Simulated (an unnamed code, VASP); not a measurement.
## BP: VASP beside the unnamed code

```xyz
2
Lattice="0.0000 2.2454 2.2454 2.2454 0.0000 2.2454 2.2454 2.2454 0.0000" Properties=species:S:1:pos:R:3 pbc="T T T"
B     0.0000    0.0000    0.0000
P     1.1227    1.1227    1.1227
```

Alike in both runs: functional LDA; k mesh 10 × 10 × 10; occupations gaussian, width 0.02 eV; no spin polarisation.

The unnamed code relaxed the structure, and its values are those at the end. VASP's run is a single point on that final structure, the one shown.

```csv
,VASP,unnamed code
version,VASP 6.6.1,unnamed code
potentials or method,"VASP PAW LDA potentials, release 64 (B, P), cutoff 500 eV","scalar-relativistic, plane waves, PAW"
valence electrons in the cell,8,8
```

```tsv
	VASP	unnamed code	unnamed code less VASP
gap on the k mesh at the Fermi level (eV)	1.15	1.15	-0.001
least direct gap on the mesh (eV)	3.43	3.43	-0.003
pressure (GPa)	-0.1	0.0	+0.12
```

LDA's correlation is that of Perdew and Zunger in VASP and of Perdew and Wang (1992) in the unnamed code.

How long it took:

- unnamed code: 3.5 s of wall time on 2 threads of an AMD EPYC 7R13 (Zen 3), started by `dft run input.yaml --threads 2 --pin off --max-ram 32768MiB --backend cpu --events-out ev --progress --plain --runs-dir out`.

Each time is that of a single run on a shared host, so it is rough. The unnamed code's time covers its whole relaxation, of 5 steps. The unnamed code was a development build. These times show the scale of the cost.
